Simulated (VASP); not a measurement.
# BeCdCu3 (Pm-3m) in VASP: relaxation of cell and atoms with PBE

Aim: the relaxation of cell and atoms of BeCdCu3 with PBE.

Everything below comes from runs of VASP 6.6.1. Logs are shortened: lines on timing, memory, paths and dates and some standing lists are left out, and cuts for length are marked.

## 1. The cell of the first run

It takes space group Pm-3m (No. 221, cubic). Conventional cell: a = 4.131 Å, b = 4.131 Å, c = 4.131 Å, α = 90.00°, β = 90.00°, γ = 90.00°. Within 2.7 Å of Be (site symmetry m-3m) lie 6 Cu at 2.07 Å. Cd (site symmetry m-3m) has 12 Cu at 2.92 Å and 8 Be at 3.58 Å within 3.8 Å. Cu (site symmetry 4/mmm) has 2 Be at 2.07 Å within 2.7 Å.

The cell was built from a structure type or drawn by symmetry, and may not be a known phase.

## 2. Relaxation of cell and atoms, PBE

File INCAR:

```
  PREC = Accurate
  ENCUT = 600
  EDIFF = 1E-6
  ISMEAR = 0
  SIGMA = 0.1
  LREAL = F
  LASPH = T
  NELM = 100
  ALGO = Normal
  ISIF = 3
  LWAVE = F
  LCHARG = F
  GGA = PE
  IBRION = 2
  NSW = 100
  EDIFFG = -0.01
```

File KPOINTS:

```
regular mesh
0
Gamma
  10 10 10
```

File POSCAR:

```
BeCdCu3
1.0
    4.1310710965      0.0000000000      0.0000000000
    0.0000000000      4.1310710965      0.0000000000
    0.0000000000      0.0000000000      4.1310710965
Be Cd Cu
1 1 3
Direct
    0.0000000000      0.0000000000      0.0000000000
    0.5000000000      0.5000000000      0.5000000000
    0.5000000000      0.0000000000      0.0000000000
    0.0000000000      0.5000000000      0.0000000000
    0.0000000000      0.0000000000      0.5000000000
```

Potentials or basis: VASP PAW PBE potentials, release 64 (Be, Cd, Cu).

On the command line:

```
> cat potpaw_PBE.64/Be/POTCAR potpaw_PBE.64/Cd/POTCAR potpaw_PBE.64/Cu/POTCAR > POTCAR
> mpirun -np 1 vasp_std > vasp.out
```

OUTCAR:

```text
PREC = Accurate
   ENCUT = 600
   EDIFF = 1E-6
   ISMEAR = 0
   LREAL = F
   LASPH = T
   NELM = 100
   ISIF = 3
   GGA = PE
   IBRION = 2
   NSW = 100
   EDIFFG = -0.01

 ion  position               nearest neighbor table
   1  0.000  0.000  0.000-   3 2.07   4 2.07   5 2.07   5 2.07   4 2.07   3 2.07
   2  0.500  0.500  0.500-   3 2.92   4 2.92   5 2.92   3 2.92   4 2.92   3 2.92   5 2.92   3 2.92
                             4 2.92   5 2.92   4 2.92   5 2.92
   3  0.500  0.000  0.000-   1 2.07   1 2.07   2 2.92   2 2.92   2 2.92   2 2.92
   4  0.000  0.500  0.000-   1 2.07   1 2.07   2 2.92   2 2.92   2 2.92   2 2.92
   5  0.000  0.000  0.500-   1 2.07   1 2.07   2 2.92   2 2.92   2 2.92   2 2.92

  LATTYP: Found a simple cubic cell.
 ALAT       =     4.1310710965

  Lattice vectors:

 A1 = (   4.1310710965,   0.0000000000,   0.0000000000)
 A2 = (   0.0000000000,   4.1310710965,   0.0000000000)
 A3 = (   0.0000000000,   0.0000000000,   4.1310710965)

Analysis of symmetry for initial positions (statically):
=====================================================================
 Subroutine PRICEL returns:
 Original cell was already a primitive cell.

 Routine SETGRP: Setting up the symmetry group for a
 simple cubic supercell.

 Subroutine GETGRP returns: Found 48 space group operations
 (whereof 48 operations were pure point group operations)
 out of a pool of 48 trial point group operations.

The static configuration has the point symmetry O_h .

Analysis of symmetry for dynamics (positions and initial velocities):
=====================================================================
 Subroutine PRICEL returns:
 Original cell was already a primitive cell.

 Routine SETGRP: Setting up the symmetry group for a
 simple cubic supercell.

 Subroutine GETGRP returns: Found 48 space group operations
 (whereof 48 operations were pure point group operations)
 out of a pool of 48 trial point group operations.

The dynamic configuration has the point symmetry O_h .

 Subroutine INISYM returns: Found 48 space group operations
 (whereof 48 operations are pure point group operations),
 and found     1 'primitive' translations

----------------------------------------------------------------------------------------

                                     Primitive cell

  volume of cell :      70.4998

  direct lattice vectors                    reciprocal lattice vectors
     4.131071097  0.000000000  0.000000000     0.242067971  0.000000000  0.000000000
     0.000000000  4.131071097  0.000000000     0.000000000  0.242067971  0.000000000
     0.000000000  0.000000000  4.131071097     0.000000000  0.000000000  0.242067971

  length of vectors
     4.131071097  4.131071097  4.131071097     0.242067971  0.242067971  0.242067971

  position of ions in fractional coordinates (direct lattice)
     0.000000000  0.000000000  0.000000000
     0.500000000  0.500000000  0.500000000
     0.500000000  0.000000000  0.000000000
     0.000000000  0.500000000  0.000000000
     0.000000000  0.000000000  0.500000000

  ion indices of the primitive-cell ions
   primitive index   ion index
                 1           1
                 2           2
                 3           3
                 4           4
                 5           5

----------------------------------------------------------------------------------------

 KPOINTS: regular mesh

Automatic generation of k-mesh.
 Grid dimensions read from file:
 generate k-points for:   10   10   10

 Generating k-lattice:

  Cartesian coordinates                     Fractional coordinates (reciprocal lattice)
     0.024206797  0.000000000  0.000000000     0.100000000  0.000000000  0.000000000
     0.000000000  0.024206797  0.000000000     0.000000000  0.100000000  0.000000000
     0.000000000  0.000000000  0.024206797     0.000000000  0.000000000  0.100000000

  Length of vectors
     0.024206797  0.024206797  0.024206797

  Shift w.r.t. Gamma in fractional coordinates (k-lattice)
     0.000000000  0.000000000  0.000000000

 Subroutine IBZKPT returns following result:
 ===========================================

 Found     56 irreducible k-points:

 Following reciprocal coordinates:
            Coordinates               Weight
  0.000000  0.000000  0.000000      1.000000
  0.100000  0.000000  0.000000      6.000000
  0.200000  0.000000  0.000000      6.000000
  0.300000  0.000000  0.000000      6.000000
  0.400000  0.000000  0.000000      6.000000
  0.500000  0.000000  0.000000      3.000000
[... 16 lines left out ...]
  0.200000  0.100000  0.100000     24.000000
  0.300000  0.100000  0.100000     24.000000
 [... further k-points ...]
   k-points           NKPTS =     56   k-points in BZ     NKDIM =     56   number of bands    NBANDS=     28
   number of dos      NEDOS =    301   number of ions     NIONS =      5
   total plane-waves  NPLWV =  46656
   dimension x,y,z NGX =    36 NGY =   36 NGZ =   36
   dimension x,y,z NGXF=    72 NGYF=   72 NGZF=   72
   ions per type =               1   1   3
   NGX,Y,Z   is equivalent  to a cutoff of  14.49, 14.49, 14.49 a.u.
   NGXF,Y,Z  is equivalent  to a cutoff of  28.97, 28.97, 28.97 a.u.
 SYSTEM =  unknown system
   PREC   = accura    normal or accurate (medium, high low for compatibility)
   ISTART =      0    job   : 0-new  1-cont  2-samecut
   ICHARG =      2    charge: 1-file 2-atom 10-const
   ISPIN  =      1    spin polarized calculation?
   LNONCOLLINEAR =      F non collinear calculations
   LSORBIT =      F    spin-orbit coupling
   LASPH  =      T    aspherical Exc in radial PAW
   ENCUT  =  600.0 eV  44.10 Ry    6.64 a.u.   8.25  8.25  8.25*2*pi/ulx,y,z
   NELM   =    100;   NELMIN=  2; NELMDL= -5     # of ELM steps
   EDIFF  = 0.1E-05   stopping-criterion for ELM
   LREAL  =      F    real-space projection
   EDIFFG = -.1E-01   stopping-criterion for IOM
   NSW    =    100    number of steps for IOM
   IBRION =      2    ionic relax: 0-MD 1-quasi-New 2-CG
   NFREE  =      1    steps in history (QN), initial steepest desc. (CG)
   ISIF   =      3    stress and relaxation
   ISYM   =      2    0-nonsym 1-usesym 2-fastsym
   POTIM  = 0.5000    time-step for ionic-motion
   TEBEG  =    0.0;   TEEND  =   0.0 temperature during run
   PSTRESS=    0.0 pullay stress
   NELECT =      47.0000    total number of electrons
   NUPDOWN=      -1.0000    fix difference up-down
   EMIN   =  10.00;   EMAX   =-10.00  energy-range for DOS
   EFERMI =   0.00;   METHOD = LEGACY
   ISMEAR =     0;   SIGMA  =   0.10  broadening in eV -4-tet -1-fermi 0-gaus
   EFERMI_NEDOS =   21; number of points for ismear=-14 and -15
   IALGO  =     38    algorithm
   IMIX   =      4    mixing-type and parameters
     AMIX     =   0.40;   BMIX     =  1.00
     AMIX_MAG =   1.60;   BMIX_MAG =  1.00
  volume/ion in A,a.u.               =      14.10        95.15
  Fermi-wavevector in a.u.,A,eV,Ry     =   1.430139  2.702570 27.827945  2.045296
  Thomas-Fermi vector in A             =   2.550016
   LORBIT       =      0    0 simple, 1 ext, 2 COOP (PROOUT), +10 PAW based schemes
   GGA     = PE    functional components
   LHFCALC =     F    Hartree Fock is set to
   AEXX    =    0.0000 exact exchange contribution
   IVDW    =     0    specifies the selected vdW correction
   LEPSILON=     F    determine dielectric tensor
   LRPA    =     F    only Hartree local field effects (RPA)
 conjugate gradient relaxation of ions
 non-spin polarized calculation
 Gauss-broadening in eV      SIGMA  =   0.10
  energy-cutoff  :      600.00
  volume of cell :       70.50
 maximum number of plane-waves:      2379
 NGX is ok and might be reduce to    36
   NGX = 17   NGY = 17   NGZ = 17

 number of electron      47.0000029 magnetization

 Free energy of the ion-electron system (eV)
  ---------------------------------------------------
  ext. energy  EPLUGINS =         0.00000000
  ---------------------------------------------------
  free energy    TOTEN  =       -14.16154269 eV

  energy without entropy =      -14.15355642  energy(sigma->0) =      -14.15754956

 E-fermi :   5.1231     XC(G=0): -11.4611

 val. band max:        5.0863974221   @ k =   0.4000   0.3000   0.2000
 cond. band min:       5.1748797228   @ k =   0.5000   0.3000   0.3000
 fundamental gap:      0.0884823007
 Fermi energy:         5.1231399688

 k-point     1 :       0.0000    0.0000    0.0000
  band No.  band energies     occupation
      1      -3.8284      2.00000
      2      -3.6083      2.00000
      3      -3.6083      2.00000
      4      -3.4495      2.00000
      5      -3.4495      2.00000
      6      -3.4495      2.00000
[... 20 lines left out ...]
     27       8.3673      0.00000
     28      11.1136      0.00000

 k-point     2 :       0.1000    0.0000    0.0000
  band No.  band energies     occupation
      1      -3.7429      2.00000
      2      -3.6027      2.00000
      3      -3.5908      2.00000
      4      -3.4516      2.00000
      5      -3.4516      2.00000
      6      -3.4475      2.00000
[... 20 lines left out ...]
     27       8.8665      0.00000
     28      10.9987      0.00000

 k-point     3 :       0.2000    0.0000    0.0000
  band No.  band energies     occupation
      1      -3.5883      2.00000
      2      -3.5821      2.00000
      3      -3.4573      2.00000
      4      -3.4573      2.00000
      5      -3.4502      2.00000
      6      -3.4423      2.00000
[... 20 lines left out ...]
     27       9.7054      0.00000
     28      10.5595      0.00000

 k-point     4 :       0.3000    0.0000    0.0000
  band No.  band energies     occupation
      1      -3.5703      2.00000
      2      -3.5267      2.00000
      3      -3.4643      2.00000
      4      -3.4643      2.00000
      5      -3.4358      2.00000
      6      -3.0288      2.00000
[... 578 lines left out ...]
     27       9.1101      0.00000
     28      10.6001      0.00000

 k-point    23 :       0.2000    0.1000    0.1000
  band No.  band energies     occupation
      1      -3.5646      2.00000
      2      -3.5443      2.00000
      3      -3.5088      2.00000
      4      -3.4610      2.00000
      5      -3.4484      2.00000
      6      -3.2509      2.00000
[... 20 lines left out ...]
     27       9.7536      0.00000
     28      10.0616      0.00000

 k-point    24 :       0.3000    0.1000    0.1000
  band No.  band energies     occupation
      1      -3.5487      2.00000
      2      -3.5090      2.00000
      3      -3.4925      2.00000
      4      -3.4722      2.00000
      5      -3.4402      2.00000
      6      -2.8398      2.00000
[... 20 lines left out ...]
     27       9.5298      0.00000
     28       9.7280      0.00000

 [... further k-points ...]

------------------------ aborting loop because EDIFF is reached ----------------------------------------

  FORCE on cell =-STRESS in cart. coord.  units (eV):
  Direction    XX          YY          ZZ          XY          YZ          ZX
  --------------------------------------------------------------------------------------
  -------------------------------------------------------------------------------------
  Total       -0.0147992     -0.0147992     -0.0147992     -0.0000000     -0.0000000      0.0000000
  in kB       -0.3363261     -0.3363261     -0.3363261     -0.0000000     -0.0000000      0.0000000
  external PRESSURE =      -0.3363261 kB  Pullay stress =       0.0000000 kB

 VOLUME and BASIS-vectors are now :
 -----------------------------------------------------------------------------
  energy-cutoff  :      600.00
  volume of cell :       70.50
      direct lattice vectors                 reciprocal lattice vectors
     4.131071097  0.000000000  0.000000000     0.242067971  0.000000000  0.000000000
     0.000000000  4.131071097  0.000000000     0.000000000  0.242067971  0.000000000
     0.000000000  0.000000000  4.131071097     0.000000000  0.000000000  0.242067971

 POSITION                                       TOTAL-FORCE (eV/Angst)
 -----------------------------------------------------------------------------------
      0.00000      0.00000      0.00000         0.000000      0.000000      0.000000
      2.06554      2.06554      2.06554         0.000000      0.000000      0.000000
      2.06554      0.00000      0.00000         0.000000      0.000000      0.000000
      0.00000      2.06554      0.00000         0.000000      0.000000      0.000000
      0.00000      0.00000      2.06554         0.000000      0.000000      0.000000
 -----------------------------------------------------------------------------------
    total drift:                                0.000000      0.000000     -0.000000

  FREE ENERGIE OF THE ION-ELECTRON SYSTEM (eV)
  ---------------------------------------------------
  free  energy   TOTEN  =       -14.1615426927 eV

  energy  without entropy=      -14.1535564182  energy(sigma->0) =      -14.15754956

 reached required accuracy - stopping structural energy minimisation
```

Wall time 59 s (1 thread of Intel Xeon 6975P-C (Granite Rapids), shared host); peak memory 0.29 GiB.

What came out:

```
Free energy             : -14.1615 eV
Pressure after relaxing : 0.0 GPa
Band gap on the k mesh  : zero (an odd number of electrons rules out a gap without spin polarisation)
```

Final structure:
```yaml
crystal:
  lattice:
    - [4.13107, 0.00000, 0.00000]
    - [0.00000, 4.13107, 0.00000]
    - [0.00000, 0.00000, 4.13107]
  atoms:
    - { symbol: Be, position: [0.00000, 0.00000, 0.00000] }
    - { symbol: Cd, position: [0.50000, 0.50000, 0.50000] }
    - { symbol: Cu, position: [0.50000, 0.00000, 0.00000] }
    - { symbol: Cu, position: [0.00000, 0.50000, 0.00000] }
    - { symbol: Cu, position: [0.00000, 0.00000, 0.50000] }
```

Levels at points of the mesh, in eV from the Fermi level:
```
           k point  band 21  band 22  band 23  band 24  band 25  band 26  band 27  band 28
(0.00, 0.00, 0.00)    -2.36    -1.27    -1.27    -1.27     2.77     3.24     3.24     5.99
(0.50, 0.00, 0.00)    -2.64    -2.51     1.04     1.04     2.97     3.61     3.61     3.90
(0.50, 0.50, 0.00)    -2.58    -1.90    -1.90    -1.88     2.38     5.45     5.45     5.73
(0.50, 0.50, 0.50)    -2.47    -1.44    -1.44    -1.44    -0.08    -0.08    -0.08     0.80
```

Caveat: the relaxation stopped at its first step, so nothing moved.
